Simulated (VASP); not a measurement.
# CdS: single point with LDA

CdS:

```xyz
4
Lattice="4.1646 0.0000 0.0000 -2.0823 3.6067 0.0000 0.0000 0.0000 6.7660" Properties=species:S:1:pos:R:3 pbc="T T T"
Cd    0.0000    2.4044   -0.0065
Cd    2.0823    1.2022    3.3765
S     0.0000    2.4044    2.5438
S     2.0823    1.2022    5.9268
```

```
Program                : VASP 6.6.1
Task                   : single point
Functional             : LDA
Potentials or basis    : VASP PAW LDA potentials, release 64 (Cd, S)
Cutoff                 : 500 eV
k mesh                 : 6 × 6 × 2
Occupations            : gaussian, width 0.01 eV
Spin                   : no spin polarisation
Dipole correction      : no
Further INCAR settings : ALGO = Normal; EDIFF = 1e-06; NBANDS = 26
```

- Pressure: -3.3 GPa
- Largest force: 0.004 eV/Å
- Band gap on the k mesh: 0.91 eV

Forces on the atoms (eV/Å):
```
Cd   0.000  0.000  0.004
Cd   0.000  0.000  0.004
S    0.000  0.000 -0.004
S    0.000  0.000 -0.004
```

Levels at points of the mesh, in eV from the valence-band top:
```tsv
k point	band 15	band 16	band 17	band 18	band 19	band 20	band 21	band 22
(0.00, 0.00, 0.00)	-0.75	-0.04	0.00	0.00	0.91	2.53	6.29	6.29
(0.50, 0.00, 0.00)	-2.62	-1.85	-1.28	-0.75	3.49	3.66	4.91	6.14
(0.00, 0.00, 0.50)	-0.39	-0.39	-0.39	-0.39	2.59	2.59	5.95	5.95
(0.50, 0.00, 0.50)	-1.33	-1.33	-1.31	-1.31	3.25	3.25	5.18	5.18
```

Wall time 33 s on 1 thread of Intel Xeon 8481C, on a shared host, peak memory 0.18 GiB.

Caveat: the k points lie up to 0.46 Å⁻¹ apart.
